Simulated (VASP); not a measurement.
Here is a VASP 6.6.1 calculation.

Contents of INCAR:

```
SYSTEM = LaB6
ALGO = Normal
EDIFF = 1E-6
ENCUT = 500
GGA = PE
GGA_COMPAT = .FALSE.
ISIF = 2
ISMEAR = 0
LASPH = .TRUE.
LCHARG = .FALSE.
LMAXMIX = 6
LREAL = .FALSE.
LWAVE = .FALSE.
NBANDS = 24
NELM = 200
PREC = Accurate
SIGMA = 0.2
```

Contents of KPOINTS:

```
k-points
0
G
  5 4 4
  0 0 0
```

Contents of POSCAR:

```
LaB6
1.0
    3.3403979045      0.0000000000      0.0000000000
    0.0000000000      4.2501631321      2.8030279776
    0.0000000000     -4.2501631321      2.8030279776
La B
1 6
Direct
    0.5000000000     -0.0965234014     -0.0965234014
    0.0000000000      0.2307107872      0.5950899232
    0.0000000000      0.5950899232      0.2307107872
    0.5000000000      0.2377077915      0.5865062174
    0.5000000000      0.5865062174      0.2377077915
    0.2515400189      0.4050627661      0.4050627661
    0.7484599811      0.4050627661      0.4050627661
```

Potentials or basis: VASP PAW PBE potentials, release 64 (La, B).

The run is started by

```sh
$ cat potpaw_PBE.64/La/POTCAR potpaw_PBE.64/B/POTCAR > POTCAR
$ mpirun -np 1 vasp_std > vasp.out
```

**Question.** Predict the largest force.

**Answer.** 0.031 eV/Å.

**Question.** What does it give for the band gap on the k mesh?

**Answer.** Zero (an odd number of electrons rules out a gap without spin polarisation).

**Question.** Estimate the pressure.

**Answer.** -0.1 GPa.

Stress tensor (GPa, compression positive):
```
 0.15  0.00  0.00
 0.00 -0.34  0.00
 0.00  0.00 -0.19
```

Caveat: the k points lie up to 0.38 Å⁻¹ apart, too coarse for converged energies and pressures of a metal; spin-orbit coupling is left out, which moves the levels of the heavy elements; an odd number of electrons without spin polarisation forces a metal; a magnetic or distorted state may lie lower.

Timing: the PBE single point behind this (7 atoms in its input) needed 40 s of wall time on one MPI rank of Intel Xeon (Emerald Rapids). The host was shared with other jobs, which can slow a run.
